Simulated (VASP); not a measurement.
The system is SrNb.

```
CELL_PARAMETERS angstrom
3.38212 0.00000 0.00000
0.00000 3.38212 0.00000
0.00000 0.00000 4.43300
ATOMIC_POSITIONS crystal
Sr 0.50000 0.50000 0.50000
Nb 0.00000 0.00000 0.00000
```

- Program: VASP 6.6.1
- Task: relaxation of cell and atoms
- Functional: PBE
- Potentials or basis: VASP PAW PBE potentials, release 64 (Sr_sv, Nb_sv)
- Cutoff: 500 eV
- k mesh: 6 × 6 × 4
- Occupations: gaussian, width 0.1 eV
- Spin: no spin polarisation

At the start: pressure 4.5 GPa; volume 25.35 Å³/atom.

Problem. Where does the relaxation end?

Solution. Over 10 steps the energy falls by 243.2 meV/atom and the volume is 25.99 Å³/atom (+2.5 %); space group P4/mmm (No. 123, to 0.1 Å) before and after.

The path:
```csv
step,energy change (eV),largest force (eV/Å),pressure (GPa),volume (Å³)
1,0.0000,0.0000,4.50,50.71
2,-0.2072,0.0000,-1.15,56.00
3,-0.2212,0.0000,-3.59,59.25
4,-0.2246,0.0000,-2.97,58.33
5,-0.3685,0.0000,-2.46,56.15
6,-0.4704,0.0000,0.24,51.38
7,-0.4815,0.0000,-1.06,53.08
8,-0.4845,0.0000,-0.73,52.60
9,-0.4852,0.0000,0.47,51.49
10,-0.4863,0.0000,-0.07,51.98
```

Final structure:
```xyz
2
Lattice="3.0586 0.0000 0.0000 0.0000 3.0586 0.0000 0.0000 0.0000 5.5561" Properties=species:S:1:pos:R:3 pbc="T T T"
Sr    1.5293    1.5293    2.7781
Nb    0.0000    0.0000    0.0000
```

Caveat: a cell axis changed by over 15 % at a fixed basis, so the end point is rough.

The PBE cell relaxation behind this (2 atoms in its input) took 2.9 min of wall time on one MPI rank of Intel Xeon 8481C. The command was `mpirun -np 1 vasp_std > vasp.out`. The host was shared, so the time is rough.
